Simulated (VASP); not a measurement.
# TiSi2 (Cmcm) in VASP: a series of runs

Runs on TiSi2. Level: PBE. Tasks: single point.

Program: VASP 6.6.1. These are calculated values, not measurements. Logs are shortened: lines on timing, memory, paths and dates and some standing lists are left out, and cuts for length are marked.

### Step 1. The cell of the first run

It takes space group Cmcm (No. 63, orthorhombic). The conventional cell has a = 3.617 Å, b = 13.828 Å, c = 3.649 Å, α = 90.00°, β = 90.00°, γ = 90.00°. Ti (site symmetry m2m) has 10 Si at 2.64 to 2.88 Å and 6 Ti at 3.39 to 3.65 Å within 3.7 Å. Si (site symmetry m2m) has 6 Si at 2.45 to 3.21 Å and 6 Ti at 2.64 to 2.88 Å within 3.3 Å. Si (site symmetry m2m) has 8 Si at 2.57 to 3.21 Å and 4 Ti at 2.72 to 2.73 Å within 3.4 Å.

### Step 2. Single point, PBE (15.21 Å³/atom)

File INCAR:

```
SYSTEM = TiSi2
PREC = Accurate
ENCUT = 520
EDIFF = 1E-7
ISMEAR = 0
SIGMA = 0.15
LREAL = .False.
LASPH = .True.
NELM = 80
ALGO = Normal
ISIF = 2
LWAVE = .False.
LCHARG = .True.
GGA = PE
LELF = .True.
LVHAR = .True.
NBANDS = 29
```

File KPOINTS:

```
Automatic mesh
0
Gamma
  12 12 12
  0 0 0
```

File POSCAR:

```
TiSi2
1.0
    1.8084482803     -6.9137730030      0.0000000000
    1.8084482803      6.9137730030      0.0000000000
    0.0000000000      0.0000000000      3.6492255363
Ti Si
2 4
Direct
    0.8968075259      0.1031924741      0.7500000000
    0.1031924741      0.8968075259      0.2500000000
    0.5591373592      0.4408626408      0.7500000000
    0.4408626408      0.5591373592      0.2500000000
    0.2498287182      0.7501712818      0.7500000000
    0.7501712818      0.2498287182      0.2500000000
```

Potentials or basis: VASP PAW PBE potentials, release 64 (Ti_sv, Si).

Launch:

```sh
$ cat potpaw_PBE.64/Ti_sv/POTCAR potpaw_PBE.64/Si/POTCAR > POTCAR
$ mpirun -np 1 vasp_std > vasp.out
```

OUTCAR:

```text
SYSTEM = TiSi2
   PREC = Accurate
   ENCUT = 520
   EDIFF = 1E-7
   ISMEAR = 0
   LREAL = .False.
   LASPH = .True.
   NELM = 80
   ISIF = 2
   GGA = PE

 ion  position               nearest neighbor table
   1  0.897  0.103  0.750-   4 2.64   4 2.64   4 2.64   4 2.64   5 2.72   5 2.72   6 2.73   6 2.73
                             3 2.88   3 2.88
   2  0.103  0.897  0.250-   3 2.64   3 2.64   3 2.64   3 2.64   6 2.72   6 2.72   5 2.73   5 2.73
                             4 2.88   4 2.88
   3  0.559  0.441  0.750-   4 2.45   4 2.45   2 2.64   2 2.64   2 2.64   2 2.64   1 2.88   1 2.88

   4  0.441  0.559  0.250-   3 2.45   3 2.45   1 2.64   1 2.64   1 2.64   1 2.64   2 2.88   2 2.88

   5  0.250  0.750  0.750-   6 2.57   6 2.57   6 2.57   6 2.57   1 2.72   1 2.72   2 2.73   2 2.73

   6  0.750  0.250  0.250-   5 2.57   5 2.57   5 2.57   5 2.57   2 2.72   2 2.72   1 2.73   1 2.73

  LATTYP: Found a base centered orthorhombic cell.
 ALAT       =     3.6168965606
 B/A-ratio  =     3.8230415978
 C/A-ratio  =     1.0089383191

  Lattice vectors:

 A1 = (   1.8084482803,  -6.9137730030,   0.0000000000)
 A2 = (   1.8084482803,   6.9137730030,   0.0000000000)
 A3 = (   0.0000000000,   0.0000000000,   3.6492255363)

Analysis of symmetry for initial positions (statically):
=====================================================================
 Subroutine PRICEL returns:
 Original cell was already a primitive cell.

 Routine SETGRP: Setting up the symmetry group for a
 base centered orthorhombic supercell.

 Subroutine GETGRP returns: Found  8 space group operations
 (whereof  4 operations were pure point group operations)
 out of a pool of  8 trial point group operations.

The static configuration has the point symmetry C_2h.
 The point group associated with its full space group is D_2h.

Analysis of symmetry for dynamics (positions and initial velocities):
=====================================================================
 Subroutine PRICEL returns:
 Original cell was already a primitive cell.

 Routine SETGRP: Setting up the symmetry group for a
 base centered orthorhombic supercell.

 Subroutine GETGRP returns: Found  8 space group operations
 (whereof  4 operations were pure point group operations)
 out of a pool of  8 trial point group operations.

The dynamic configuration has the point symmetry C_2h.
 The point group associated with its full space group is D_2h.

 Subroutine INISYM returns: Found  8 space group operations
 (whereof  4 operations are pure point group operations),
 and found     1 'primitive' translations

----------------------------------------------------------------------------------------

                                     Primitive cell

  volume of cell :      91.2540

  direct lattice vectors                    reciprocal lattice vectors
     1.808448280 -6.913773003  0.000000000     0.276480121 -0.072319412  0.000000000
     1.808448280  6.913773003  0.000000000     0.276480121  0.072319412  0.000000000
     0.000000000  0.000000000  3.649225536     0.000000000  0.000000000  0.274030747

  length of vectors
     7.146379665  7.146379665  3.649225536     0.285782006  0.285782006  0.274030747

  position of ions in fractional coordinates (direct lattice)
     0.896807526  0.103192474  0.750000000
     0.103192474  0.896807526  0.250000000
     0.559137359  0.440862641  0.750000000
     0.440862641  0.559137359  0.250000000
     0.249828718  0.750171282  0.750000000
     0.750171282  0.249828718  0.250000000

  ion indices of the primitive-cell ions
   primitive index   ion index
                 1           1
                 2           2
                 3           3
                 4           4
                 5           5
                 6           6

----------------------------------------------------------------------------------------

 KPOINTS: Automatic mesh

Automatic generation of k-mesh.
 Grid dimensions read from file:
 generate k-points for:   12   12   12

 Generating k-lattice:

[... 44 lines left out ...]
   LHFCALC =     F    Hartree Fock is set to
   AEXX    =    0.0000 exact exchange contribution
   IVDW    =     0    specifies the selected vdW correction
   LEPSILON=     F    determine dielectric tensor
   LRPA    =     F    only Hartree local field effects (RPA)
 non-spin polarized calculation
 Gauss-broadening in eV      SIGMA  =   0.15
  energy-cutoff  :      520.00
  volume of cell :       91.25
 maximum number of plane-waves:      2480
 NGX is ok and might be reduce to    54

 number of electron      39.9999997 magnetization

 Free energy of the ion-electron system (eV)
  ---------------------------------------------------
  ext. energy  EPLUGINS =         0.00000000
  ---------------------------------------------------
  free energy    TOTEN  =       -40.63716015 eV

  energy without entropy =      -40.61755616  energy(sigma->0) =      -40.62735816

 E-fermi :   9.6748     XC(G=0): -11.3324

 val. band max:        9.6738372827   @ k =   0.5000   0.0833   0.0833
 cond. band min:       9.6889850303   @ k =  -0.4167   0.2500   0.1667
 fundamental gap:      0.0151477475
 Fermi energy:         9.6748309264

 k-point     1 :       0.0000    0.0000    0.0000
  band No.  band energies     occupation
      1     -47.3198      2.00000
      2     -47.3133      2.00000
      3     -23.6347      2.00000
      4     -23.6147      2.00000
      5     -23.6053      2.00000
      6     -23.6029      2.00000
[... 21 lines left out ...]
     28      12.3850      0.00000
     29      12.5407      0.00000

 k-point     2 :       0.0833   -0.0000    0.0000
  band No.  band energies     occupation
      1     -47.3196      2.00000
      2     -47.3131      2.00000
      3     -23.6341      2.00000
      4     -23.6184      2.00000
      5     -23.6086      2.00000
      6     -23.6025      2.00000
[... 21 lines left out ...]
     28      12.4340      0.00000
     29      12.6513      0.00000

 k-point     3 :       0.1667   -0.0000    0.0000
  band No.  band energies     occupation
      1     -47.3191      2.00000
      2     -47.3126      2.00000
      3     -23.6326      2.00000
      4     -23.6283      2.00000
      5     -23.6178      2.00000
      6     -23.6015      2.00000
[... 638 lines left out ...]
      5     -23.6265      2.00000
      6     -23.5988      2.00000
[... 21 lines left out ...]
     28      12.5181      0.00000
     29      12.8481      0.00000

 k-point    24 :      -0.4167    0.1667    0.0000
  band No.  band energies     occupation
      1     -47.3183      2.00000
      2     -47.3119      2.00000
      3     -23.6425      2.00000
      4     -23.6304      2.00000
      5     -23.6282      2.00000
      6     -23.6001      2.00000
[... 21 lines left out ...]
     28      12.3720      0.00000
     29      13.1648      0.00000

 [... further k-points ...]
[... 5 lines left out ...]
  --------------------------------------------------------------------------------------
  -------------------------------------------------------------------------------------
  Total       -4.0644405     -3.4589334     -4.5894286      0.0000000     -0.0000000      0.0000000
  in kB      -71.3607557    -60.7296633    -80.5781491      0.0000000     -0.0000000      0.0000000
  external PRESSURE =     -70.8895227 kB  Pullay stress =       0.0000000 kB

 VOLUME and BASIS-vectors are now :
 -----------------------------------------------------------------------------
  energy-cutoff  :      520.00
  volume of cell :       91.25
      direct lattice vectors                 reciprocal lattice vectors
     1.808448280 -6.913773003  0.000000000     0.276480121 -0.072319412  0.000000000
     1.808448280  6.913773003  0.000000000     0.276480121  0.072319412  0.000000000
     0.000000000  0.000000000  3.649225536     0.000000000  0.000000000  0.274030747

 POSITION                                       TOTAL-FORCE (eV/Angst)
 -----------------------------------------------------------------------------------
      1.80845     -5.48687      2.73692         0.000000      0.143249      0.000000
      1.80845      5.48687      0.91231         0.000000     -0.143249      0.000000
      1.80845     -0.81772      2.73692         0.000000      0.150168      0.000000
      1.80845      0.81772      0.91231         0.000000     -0.150168      0.000000
      1.80845      3.45925      2.73692         0.000000     -0.004903      0.000000
      1.80845     -3.45925      0.91231         0.000000      0.004903     -0.000000
 -----------------------------------------------------------------------------------
    total drift:                                0.000000      0.000000      0.000000

  FREE ENERGIE OF THE ION-ELECTRON SYSTEM (eV)
  ---------------------------------------------------
  free  energy   TOTEN  =       -40.6371601492 eV

  energy  without entropy=      -40.6175561645  energy(sigma->0) =      -40.62735816
```

Wall time 26 min (1 thread of Intel Xeon Platinum 8488C (Sapphire Rapids), shared host); peak memory 0.75 GiB.

What came out:

| Quantity | Value |
| --- | --- |
| Free energy | -40.6372 eV |
| Pressure | -7.1 GPa |
| Largest force | 0.150 eV/Å |
| Band gap on the k mesh | zero (bands 20 and 21 overlap by 0.93 eV) |

Forces in eV/Å, atoms in the order of the input:
```
Ti   0.000  0.143  0.000
Ti   0.000 -0.143  0.000
Si   0.000  0.150  0.000
Si   0.000 -0.150  0.000
Si   0.000 -0.005  0.000
Si   0.000  0.005  0.000
```

Stress tensor (GPa, compression positive):
```
-7.14  0.00  0.00
 0.00 -6.07  0.00
 0.00  0.00 -8.06
```

Levels at points of the mesh, in eV from the Fermi level:
```tsv
k point	band 16	band 17	band 18	band 19	band 20	band 21	band 22	band 23	band 24	band 25
(0.00, 0.00, 0.00)	-2.35	-2.05	-1.96	-1.96	0.44	0.46	0.75	0.84	1.26	1.48
(0.50, 0.00, 0.00)	-2.31	-1.55	-1.38	-0.57	-0.52	-0.48	1.00	1.27	1.49	1.65
(0.50, 0.50, 0.00)	-2.45	-2.29	-1.86	-1.08	0.38	0.62	0.71	0.83	0.83	1.90
(0.00, 0.00, 0.50)	-2.14	-1.47	-1.47	-0.05	-0.05	0.77	0.77	1.43	1.43	1.49
(0.50, 0.00, 0.50)	-3.87	-3.08	-3.08	-2.28	-2.28	1.60	1.60	1.71	1.71	2.35
(0.50, 0.50, 0.50)	-3.15	-1.92	-1.92	-0.80	-0.80	0.38	0.38	1.51	1.51	2.21
```

Caveat: the cell stands under tension.

### Step 3. Single point, PBE (15.21 Å³/atom)

File INCAR:

```
SYSTEM = TiSi2
ALGO = Normal ; EDIFF = 1E-6
ENCUT = 520 ; GGA = PE
ISIF = 2 ; ISMEAR = 0
LASPH = .TRUE. ; LCHARG = .TRUE.
LELF = .TRUE. ; LREAL = .FALSE.
LVHAR = .TRUE. ; LWAVE = .FALSE.
NBANDS = 29 ; NELM = 80
PREC = Accurate ; SIGMA = 0.15
```

File KPOINTS:

```
k-points
0
G
  12 12 12
  0 0 0
```

Edit POSCAR of step 2 so:

```diff
@@ -2,5 +2,5 @@
 1.0
-    1.8084482803     -6.9137730030      0.0000000000
-    1.8084482803      6.9137730030      0.0000000000
-    0.0000000000      0.0000000000      3.6492255363
+    1.7725476576     -7.1966678815      0.0000000000
+    1.7725476576      7.1966678815      0.0000000000
+    0.0000000000      0.0000000000      3.5767825084
 Ti Si
```

Potentials or basis: VASP PAW PBE potentials, release 64 (Ti_sv, Si).

Launch:

```sh
$ cat potpaw_PBE.64/Ti_sv/POTCAR potpaw_PBE.64/Si/POTCAR > POTCAR
$ mpirun -np 1 vasp_std > vasp.out
```

Wall time 24 min (1 thread of Intel Xeon Platinum 8488C (Sapphire Rapids), shared host); peak memory 0.76 GiB.

Results (log left out):

* Free energy: -40.5532 eV
* Pressure: -5.7 GPa
* Largest force: 0.499 eV/Å
* Band gap on the k mesh: zero (bands 20 and 21 overlap by 0.88 eV)

Forces in eV/Å, atoms in the order of the input:
```
Ti   0.000  0.499  0.000
Ti   0.000 -0.499  0.000
Si   0.000  0.407  0.000
Si   0.000 -0.407  0.000
Si   0.000 -0.017  0.000
Si   0.000  0.017  0.000
```

Stress tensor (GPa, compression positive):
```
 -2.36   0.00   0.00
  0.00 -11.57   0.00
  0.00   0.00  -3.14
```

Levels at points of the mesh, in eV from the Fermi level:
| k point | band 16 | band 17 | band 18 | band 19 | band 20 | band 21 | band 22 | band 23 | band 24 | band 25 |
| --- | --- | --- | --- | --- | --- | --- | --- | --- | --- | --- |
| (0.00, 0.00, 0.00) | -2.48 | -2.12 | -1.92 | -1.72 | 0.53 | 0.55 | 0.79 | 0.84 | 1.25 | 1.47 |
| (0.50, 0.00, 0.00) | -2.55 | -1.70 | -1.42 | -0.67 | -0.42 | -0.35 | 1.27 | 1.31 | 1.68 | 1.68 |
| (0.50, 0.50, 0.00) | -2.16 | -2.14 | -1.59 | -1.37 | 0.49 | 0.69 | 0.80 | 0.84 | 0.94 | 1.73 |
| (0.00, 0.00, 0.50) | -1.95 | -1.70 | -1.70 | -0.01 | -0.01 | 0.43 | 0.43 | 1.49 | 1.49 | 1.63 |
| (0.50, 0.00, 0.50) | -3.82 | -3.30 | -3.30 | -2.29 | -2.29 | 1.47 | 1.47 | 1.84 | 1.84 | 2.17 |
| (0.50, 0.50, 0.50) | -3.30 | -1.77 | -1.77 | -0.60 | -0.60 | 0.32 | 0.32 | 1.61 | 1.61 | 2.15 |

Caveat: the stress differs along the axes, from -12 to -2 GPa.

### Step 4. Single point, PBE (15.21 Å³/atom)

File INCAR:

```
SYSTEM = TiSi2
PREC     = Accurate       ! precision mode
ENCUT    = 520            ! plane-wave cutoff, eV
EDIFF    = 1E-6           ! SCF threshold, eV
ISMEAR   = 0              ! smearing method
SIGMA    = 0.15           ! smearing width, eV
LREAL    = .FALSE.        ! projectors in reciprocal space
LASPH    = .TRUE.         ! aspherical terms in the spheres
NELM     = 100            ! most SCF steps
ALGO     = Normal         ! electronic algorithm
ISIF     = 2              ! what is computed and relaxed
LWAVE    = .FALSE.        ! write WAVECAR
LCHARG   = .TRUE.         ! write CHGCAR
GGA      = PE             ! functional
LELF     = .TRUE.         ! ELF
LVHAR    = .TRUE.       
NBANDS   = 29             ! bands
```

File KPOINTS:

```
Automatic mesh
0
G
  12 12 12
  0 0 0
```

Edit POSCAR of step 3 so:

```diff
@@ -2,5 +2,5 @@
 1.0
-    1.7725476576     -7.1966678815      0.0000000000
-    1.7725476576      7.1966678815      0.0000000000
-    0.0000000000      0.0000000000      3.5767825084
+    1.8450888156     -6.6419063782      0.0000000000
+    1.8450888156      6.6419063782      0.0000000000
+    0.0000000000      0.0000000000      3.7231616165
 Ti Si
```

Launch:

```sh
$ cat potpaw_PBE.64/Ti_sv/POTCAR potpaw_PBE.64/Si/POTCAR > POTCAR
$ mpirun -np 1 vasp_std > vasp.out
```

It took 19 min on 1 thread of Oxide Virtual Turin-like, shared host; peak memory 0.71 GiB.

Results (log left out):

```yaml
Free_energy: -40.4824 eV
Pressure: -7.6 GPa
Largest_force: 0.261 eV/Å
Band_gap_on_the_k_mesh: zero (bands 20 and 21 overlap by 0.87 eV)
```

Forces in eV/Å, atoms in the order of the input:
```
Ti   0.000 -0.261  0.000
Ti   0.000  0.261  0.000
Si   0.000 -0.080  0.000
Si   0.000  0.080  0.000
Si   0.000  0.024  0.000
Si   0.000 -0.024  0.000
```

Stress tensor (GPa, compression positive):
```
-11.10   0.00   0.00
  0.00   0.46   0.00
  0.00   0.00 -12.06
```

Levels at points of the mesh, in eV from the Fermi level:
| k point | band 18 | band 19 | band 20 | band 21 | band 22 | band 23 |
| --- | --- | --- | --- | --- | --- | --- |
| (0.00, 0.00, 0.00) | -1.68 | -1.62 | 0.35 | 0.44 | 0.72 | 0.82 |
| (0.50, 0.00, 0.00) | -1.06 | -0.67 | -0.51 | -0.48 | 0.59 | 1.08 |
| (0.50, 0.50, 0.00) | -2.12 | -0.86 | 0.26 | 0.50 | 0.51 | 0.83 |
| (0.00, 0.00, 0.50) | -1.25 | -0.06 | -0.06 | 1.09 | 1.09 | 1.34 |
| (0.50, 0.00, 0.50) | -2.81 | -2.20 | -2.20 | 1.56 | 1.56 | 1.56 |
| (0.50, 0.50, 0.50) | -2.07 | -0.98 | -0.98 | 0.34 | 0.34 | 1.38 |

Caveat: the stress differs along the axes, from -12 to 0 GPa.

### Step 5. Single point, PBE (15.50 Å³/atom)

This run uses another cell than the first one, of 15.50 Å³/atom.

File INCAR:

```
PREC     = Accurate       # precision mode
ENCUT    = 520            # plane-wave cutoff, eV
EDIFF    = 1E-6           # SCF threshold, eV
ISMEAR   = 0              # smearing method
SIGMA    = 0.15           # smearing width, eV
LREAL    = F              # projectors in reciprocal space
LASPH    = T              # aspherical terms in the spheres
NELM     = 100            # most SCF steps
ALGO     = Normal         # electronic algorithm
ISIF     = 2              # what is computed and relaxed
LWAVE    = F              # write WAVECAR
LCHARG   = T              # write CHGCAR
GGA      = PE             # functional
LELF     = T              # ELF
LVHAR    = T            
NBANDS   = 29             # bands
```

File KPOINTS:

```
regular mesh
0
Gamma
  12 12 12
```

Edit POSCAR of step 4 so:

```diff
@@ -2,5 +2,5 @@
 1.0
-    1.8450888156     -6.6419063782      0.0000000000
-    1.8450888156      6.6419063782      0.0000000000
-    0.0000000000      0.0000000000      3.7231616165
+    1.8197528526     -6.9569908533      0.0000000000
+    1.8197528526      6.9569908533      0.0000000000
+    0.0000000000      0.0000000000      3.6720367687
 Ti Si
```

Launch:

```sh
$ cat potpaw_PBE.64/Ti_sv/POTCAR potpaw_PBE.64/Si/POTCAR > POTCAR
$ mpirun -np 1 vasp_std > vasp.out
```

It took 30 min on 1 thread of Oxide Virtual Turin-like, shared host; peak memory 0.72 GiB.

It converged, with:

```
Free energy            : -40.5510 eV
Pressure               : -9.0 GPa
Largest force          : 0.190 eV/Å
Band gap on the k mesh : zero (bands 20 and 21 overlap by 0.91 eV)
```

Forces in eV/Å, atoms in the order of the input:
```
Ti   0.000  0.185  0.000
Ti   0.000 -0.185  0.000
Si   0.000  0.190  0.000
Si   0.000 -0.190  0.000
Si   0.000 -0.008  0.000
Si   0.000  0.008  0.000
```

Stress tensor (GPa, compression positive):
```
 -9.03   0.00   0.00
  0.00  -7.71   0.00
  0.00   0.00 -10.22
```

Levels at points of the mesh, in eV from the Fermi level:
| k point | band 18 | band 19 | band 20 | band 21 | band 22 | band 23 |
| --- | --- | --- | --- | --- | --- | --- |
| (0.00, 0.00, 0.00) | -1.93 | -1.90 | 0.39 | 0.43 | 0.73 | 0.83 |
| (0.50, 0.00, 0.00) | -1.36 | -0.55 | -0.50 | -0.47 | 0.95 | 1.22 |
| (0.50, 0.50, 0.00) | -1.85 | -1.06 | 0.37 | 0.61 | 0.70 | 0.75 |
| (0.00, 0.00, 0.50) | -1.43 | -0.05 | -0.05 | 0.75 | 0.75 | 1.41 |
| (0.50, 0.00, 0.50) | -3.04 | -2.23 | -2.23 | 1.56 | 1.56 | 1.66 |
| (0.50, 0.50, 0.50) | -1.89 | -0.78 | -0.78 | 0.35 | 0.35 | 1.47 |

Caveat: the cell stands under tension.

### Step 6. Overview

| cell | gap on the mesh (eV) | pressure (GPa) | largest force (eV/Å) |
| --- | --- | --- | --- |
| a = 7.146, b = 7.146, c = 3.649 Å, angles 90.0, 90.0, 150.7°, 6 atoms | none | -7.1 | 0.15 |
| a = 7.412, b = 7.412, c = 3.577 Å, angles 90.0, 90.0, 152.3°, 6 atoms | none | -5.7 | 0.50 |
| a = 6.893, b = 6.893, c = 3.723 Å, angles 90.0, 90.0, 148.9°, 6 atoms | none | -7.6 | 0.26 |
| a = 7.191, b = 7.191, c = 3.672 Å, angles 90.0, 90.0, 150.7°, 6 atoms | none | -9.0 | 0.19 |

Alike in all rows: task single point; level PBE; potentials or basis VASP PAW PBE potentials, release 64 (Ti_sv, Si); no spin polarisation; k mesh 12 × 12 × 12; cutoff (eV) 520; smearing gaussian 0.15 eV.

Caveats: the cell stands under tension (at least some runs); the stress differs along the axes, from -12 to -2 GPa (at least some runs); the stress differs along the axes, from -12 to 0 GPa (at least some runs).

Total energies depend on the potentials used, so only differences within one code and one set of settings carry meaning.
